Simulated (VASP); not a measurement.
Here is a VASP 6.6.1 calculation.

File INCAR:

```
SYSTEM = Ca3Mg
PREC = Accurate
ENCUT = 520
EDIFF = 1E-6
ISMEAR = -1
SIGMA = 0.1
LREAL = .FALSE.
LASPH = .TRUE.
NELM = 120
ALGO = Normal
ISIF = 2
LWAVE = .FALSE.
LCHARG = .FALSE.
GGA = CA
NBANDS = 42
GGA_COMPAT = .FALSE.
```

KPOINTS

```
regular mesh
0
G
  1 2 2
  0 0 0
```

POSCAR

```
Ca3Mg
1.0
    0.0000000000      7.7684700000      7.7684700000
    3.8842350000      0.0000000000      3.8842350000
    3.8842350000      3.8842350000      0.0000000000
Ca Mg
6 2
Direct
    0.2502377560      0.4826449738      0.5019864915
    0.1199296000      0.2661217717      0.2413542178
    0.3737192781      0.7388062257      0.7541276468
    0.7425515578      0.5061808825      0.5010686789
    0.6301143597      0.2513281251      0.2481604486
    0.8756520267      0.7528760490      0.7509433647
   -0.0019124100     -0.0007938500     -0.0067381351
    0.4832507559     -0.0015382694      0.0317977671
```

Potentials or basis: VASP PAW LDA potentials, release 64 (Ca_sv, Mg).

Command:

```bash
$ cat potpaw_LDA.64/Ca_sv/POTCAR potpaw_LDA.64/Mg/POTCAR > POTCAR
$ mpirun -np 1 vasp_std > vasp.out
```

(1) What does it give for the pressure?

(2) Estimate the largest force.

Answers

(1) 1.5 GPa.

(2) 0.366 eV/Å.

Caveat: the k points lie up to 0.70 Å⁻¹ apart.

Timing: the LDA single point behind this (8 atoms in its input) took 49 s of wall time on one MPI rank of Intel Xeon Platinum 8375C (Ice Lake). The host was shared with other jobs, which can slow a run.
